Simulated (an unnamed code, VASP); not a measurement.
**ScHO2: VASP beside the unnamed code**

```
CELL_PARAMETERS angstrom
10.31504 0.00000 0.00000
0.00000 3.21959 0.00000
0.00000 0.00000 4.76734
ATOMIC_POSITIONS crystal
Sc 0.35573 0.25000 0.42756
Sc 0.85573 0.25000 0.07244
Sc 0.64427 0.75000 0.57244
Sc 0.14427 0.75000 0.92756
H 0.59253 0.25000 0.11398
H 0.09253 0.25000 0.38602
H 0.40747 0.75000 0.88602
H 0.90747 0.75000 0.61398
O 0.69414 0.25000 0.81857
O 0.19414 0.25000 0.68143
O 0.30586 0.75000 0.18143
O 0.80586 0.75000 0.31857
O 0.55975 0.25000 0.30899
O 0.05975 0.25000 0.19101
O 0.44025 0.75000 0.69101
O 0.94025 0.75000 0.80899
```

Alike in both runs: task electric field gradients; functional r2SCAN; k mesh 2 × 6 × 4; occupations fermi-dirac, width 0.02 eV; no spin polarisation.

|  | VASP | unnamed code |
| --- | --- | --- |
| version | VASP 6.6.1 | unnamed code |
| potentials or method | VASP PAW PBE potentials, release 64 (Sc_sv, H, O) | plane-wave PAW, scalar-relativistic |
| plane-wave cutoff (eV) | 520 | 500 |
| valence electrons in the cell | 96 | 96 |

VASP gave:

```
gap on the k mesh at the Fermi level (eV)                     : 5.21
pressure (GPa)                                                : 0.1
traceless stress, the component that is largest in VASP (GPa) : 0.05
rms of the force components (eV/Å)                            : 0.007
size of Vzz on the site where it differs most (V/Å²)          : 91.8
```

Problem. What did the unnamed code give for the same quantities?

Solution. gap on the k mesh at the Fermi level (eV): 5.18; pressure (GPa): -1.1; traceless stress, the component that is largest in VASP (GPa): 0.25; rms of the force components (eV/Å): 0.055; size of Vzz on the site where it differs most (V/Å²): 95.1.

VASP's potentials were made for PBE, not for r2SCAN. Atom by atom the forces differ by 0.052 eV/Å (rms over components). The functional is the same, so the differences come from potentials, cutoffs and numerics.

Time and hardware:

- unnamed code: 54 s of wall time on 1 thread of an Arm Neoverse V1, started by `dft run input.yaml --threads 1 --pin off --max-ram 2560MiB --backend cpu --events-out ev --progress --plain --runs-dir out`.

Each time is that of a single run on a shared host, so it is rough. A run may also have computed things that aren't shown. The unnamed code was a development build.
